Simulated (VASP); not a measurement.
# SnO2 in VASP: further runs, part 2 of 2

VASP 6.6.1.

## Step 3: Single point, HSE06 (strain -4.0%)

Input file POSCAR:

```
SnO2
1.0
    2.9396146541      0.0000000000      0.0000000000
   -1.4698073271      2.5457809678      0.0000000000
    0.0000000000      0.0000000000     28.8864204808
Sn O
1 2
Direct
    0.3333333333      0.6666666667      0.3115650832
    0.6666666667      0.3333333333      0.3539509077
    0.6666666667      0.3333333333      0.2691792587
```

Input file INCAR.step1:

```
SYSTEM = SnO2
PREC = Accurate
ENCUT = 520
EDIFF = 1E-5
ISMEAR = 0
SIGMA = 0.01
LREAL = .False.
LASPH = .True.
NELM = 60
ALGO = Normal
ISIF = 2
LWAVE = .True.
LCHARG = .False.
LDIPOL = .True.
IDIPOL = 3
DIPOL = 0.5 0.5 0.312
NBANDS = 20
GGA = PE
```

Input file INCAR.step2:

```
SYSTEM = SnO2
PREC = Accurate
ENCUT = 520
EDIFF = 1E-6
ISMEAR = 0
SIGMA = 0.01
LREAL = .False.
LASPH = .True.
NELM = 60
ALGO = Normal
ISIF = 2
LWAVE = .False.
LCHARG = .False.
LDIPOL = .True.
IDIPOL = 3
DIPOL = 0.5 0.5 0.312
GGA = PE
LHFCALC = .True.
HFSCREEN = 0.2079
PRECFOCK = Normal
NBANDS = 20
ISTART = 1
```

Input file KPOINTS:

```
regular mesh
0
Gamma
  6 6 1
  0 0 0
```

Potentials or basis: VASP PAW PBE potentials, release 64 (Sn_d, O).

Command:

```bash
$ cat potpaw_PBE.64/Sn_d/POTCAR potpaw_PBE.64/O/POTCAR > POTCAR
$ cp INCAR.step1 INCAR
$ mpirun -np 1 vasp_std > vasp.out
$ cp INCAR.step2 INCAR
$ mpirun -np 1 vasp_std > vasp.out
```

OUTCAR:

```text
SYSTEM = SnO2
   PREC = Accurate
   ENCUT = 520
   EDIFF = 1E-6
   ISMEAR = 0
   LREAL = .False.
   LASPH = .True.
   NELM = 60
   ISIF = 2
   GGA = PE
   LHFCALC = .True.
   HFSCREEN = 0.2079
   PRECFOCK = Normal
   ISTART = 1

 ion  position               nearest neighbor table
   1  0.333  0.667  0.312-   2 2.09   3 2.09   2 2.09   3 2.09   2 2.09   3 2.09
   2  0.667  0.333  0.354-   1 2.09   1 2.09   1 2.09
   3  0.667  0.333  0.269-   1 2.09   1 2.09   1 2.09

  LATTYP: Found a hexagonal cell.
 ALAT       =     2.9396146541
 C/A-ratio  =     9.8266010616

  Lattice vectors:

 A1 = (   2.9396146541,   0.0000000000,   0.0000000000)
 A2 = (  -1.4698073271,   2.5457809678,   0.0000000000)
 A3 = (   0.0000000000,   0.0000000000,  28.8864204808)

Analysis of symmetry for initial positions (statically):
=====================================================================
 Subroutine PRICEL returns:
 Original cell was already a primitive cell.

 Routine SETGRP: Setting up the symmetry group for a
 hexagonal supercell.

 Subroutine GETGRP returns: Found 12 space group operations
 (whereof  6 operations were pure point group operations)
 out of a pool of 24 trial point group operations.

The static configuration has the point symmetry C_3v.
 The point group associated with its full space group is D_3h.

Analysis of symmetry for dynamics (positions and initial velocities):
=====================================================================
 Subroutine PRICEL returns:
 Original cell was already a primitive cell.

 Routine SETGRP: Setting up the symmetry group for a
 hexagonal supercell.

 Subroutine GETGRP returns: Found 12 space group operations
 (whereof  6 operations were pure point group operations)
 out of a pool of 24 trial point group operations.

[... 114 lines left out ...]
   NKREDX  =     1    reduce k-point grid by
   NKREDY  =     1    reduce k-point grid by
   NKREDZ  =     1    reduce k-point grid by
   AEXX    =    0.2500 exact exchange contribution
   HFSCREEN=    0.2079 screening length (either q_TF or 0.3 A-1)
   HFSCREENC=   0.2079 screening length for correlation (either q_TF or 0.3 A-1)
   ENCUTFOCK=  -1.0 apply spherical cutoff to Coloumb kernel
   IVDW    =     0    specifies the selected vdW correction
   LEPSILON=     F    determine dielectric tensor
   LRPA    =     F    only Hartree local field effects (RPA)
 non-spin polarized calculation
 Gauss-broadening in eV      SIGMA  =   0.01
  energy-cutoff  :      520.00
  volume of cell :      216.17
 maximum number of plane-waves:      5903
 NGX is ok and might be reduce to    24
  NGX = 18; NGY = 18; NGZ =168

 dipolmoment           0.000000      0.000000     -0.000000 electrons x Angstroem

 number of electron      25.9999988 magnetization

 dipolmoment           0.000000      0.000000      0.000003 electrons x Angstroem

 Free energy of the ion-electron system (eV)
  ---------------------------------------------------
  ext. energy  EPLUGINS =         0.00000000
  ---------------------------------------------------
  free energy    TOTEN  =       -21.10779081 eV

  energy without entropy =      -21.10779081  energy(sigma->0) =      -21.10779081

 E-fermi :  -7.5032     XC(G=0):  -1.7741

 val. band max:       -7.5837675013   @ k =   0.3333   0.3333   0.0000
 cond. band min:      -5.0097127864   @ k =   0.0000   0.0000   0.0000
 fundamental gap:      2.5740547150
 Fermi energy:        -7.5032161941

 k-point     1 :       0.0000    0.0000    0.0000
  band No.  band energies     occupation
      1     -29.6400      2.00000
      2     -29.6400      2.00000
      3     -29.6371      2.00000
      4     -29.1551      2.00000
      5     -29.1551      2.00000
      6     -28.2408      2.00000
[... 150 lines left out ...]
     19       8.2253      0.00000
     20       8.6787      0.00000

------------------------ aborting loop because EDIFF is reached ----------------------------------------

 vacuum level on the upper side and lower side of the slab       (xc-potential included)         0.001         0.001

  FORCE on cell =-STRESS in cart. coord.  units (eV):
  Direction    XX          YY          ZZ          XY          YZ          ZX
  --------------------------------------------------------------------------------------
  -------------------------------------------------------------------------------------
  Total        5.1452017      5.1452017     -0.7189338     -0.0000000      0.0000000      0.0000000
  in kB       38.1336013     38.1336013     -5.3283695     -0.0000000      0.0000000      0.0000000
  external PRESSURE =      23.6462777 kB  Pullay stress =       0.0000000 kB

 VOLUME and BASIS-vectors are now :
 -----------------------------------------------------------------------------
  energy-cutoff  :      520.00
  volume of cell :      216.17
      direct lattice vectors                 reciprocal lattice vectors
     2.939614654  0.000000000  0.000000000     0.340180642  0.196403385  0.000000000
    -1.469807327  2.545780968  0.000000000     0.000000000  0.392806770  0.000000000
     0.000000000  0.000000000 28.886420481     0.000000000  0.000000000  0.034618343

 POSITION                                       TOTAL-FORCE (eV/Angst)
 -----------------------------------------------------------------------------------
     -0.00000      1.69719      9.00000        -0.000000      0.000000      0.000000
      1.46981      0.84859     10.22437         0.000000     -0.000000     -0.263676
      1.46981      0.84859      7.77563        -0.000000     -0.000000      0.263676
 -----------------------------------------------------------------------------------
    total drift:                               -0.000000      0.000000     -0.000029

  FREE ENERGIE OF THE ION-ELECTRON SYSTEM (eV)
  ---------------------------------------------------
  free  energy   TOTEN  =       -21.1077908101 eV

  energy  without entropy=      -21.1077908101  energy(sigma->0) =      -21.10779081

 vacuum level on the upper side and lower side of the slab         2.406         2.406
```

OSZICAR.step1:

```text
N       E                     dE             d eps       ncg     rms          rms(c)
DAV:   1     0.254074013369E+03    0.25407E+03   -0.11889E+04   304   0.111E+03
DAV:   2     0.130871723601E+02   -0.24099E+03   -0.22873E+03   400   0.283E+02
DAV:   3    -0.184407683013E+02   -0.31528E+02   -0.31238E+02   364   0.128E+02
DAV:   4    -0.193029326525E+02   -0.86216E+00   -0.86177E+00   372   0.258E+01
DAV:   5    -0.193135050634E+02   -0.10572E-01   -0.10572E-01   372   0.274E+00    0.107E+01
DAV:   6    -0.163645864852E+02    0.29489E+01   -0.13787E+01   424   0.618E+01    0.454E+00
DAV:   7    -0.163783702628E+02   -0.13784E-01   -0.94289E-01   296   0.742E+00    0.225E+00
DAV:   8    -0.163524673644E+02    0.25903E-01   -0.10523E-01   336   0.282E+00    0.727E-01
DAV:   9    -0.163479120996E+02    0.45553E-02   -0.15482E-02   408   0.199E+00    0.119E-01
DAV:  10    -0.163483775937E+02   -0.46549E-03   -0.23316E-03   328   0.421E-01    0.452E-02
DAV:  11    -0.163484036807E+02   -0.26087E-04   -0.23868E-04   436   0.211E-01    0.160E-02
DAV:  12    -0.163484461964E+02   -0.42516E-04   -0.23421E-05   356   0.369E-02    0.873E-03
DAV:  13    -0.163484688585E+02   -0.22662E-04   -0.23236E-06   288   0.107E-02    0.313E-03
DAV:  14    -0.163485083547E+02   -0.39496E-04   -0.30957E-06   296   0.154E-02    0.248E-03
DAV:  15    -0.163485234378E+02   -0.15083E-04   -0.53101E-07   300   0.719E-03    0.114E-03
DAV:  16    -0.163485465295E+02   -0.23092E-04   -0.12054E-06   292   0.435E-03    0.478E-04
DAV:  17    -0.163485491799E+02   -0.26505E-05   -0.63896E-08   264   0.186E-03
   1 F= -.16348549E+02 E0= -.16348549E+02  d E =-.352892E-35
```

Run time: 34 min. Hardware: 1 thread of Intel Xeon Platinum 8488C (Sapphire Rapids), shared host; peak memory 0.48 GiB.

What came out:

* Free energy: -21.1078 eV
* Largest force: 0.264 eV/Å
* Band gap on the k mesh: 2.57 eV, indirect (least direct gap 3.10 eV)

Forces on the atoms (eV/Å):
```
Sn   0.000  0.000  0.000
O    0.000  0.000 -0.264
O    0.000  0.000  0.264
```

Caveat: the cell differs from its parent crystal (strain -4.0%); the PAW data sets were made with another functional, which shifts forces and pressure a little; spin-orbit coupling is left out, which moves the levels of the heavy elements.
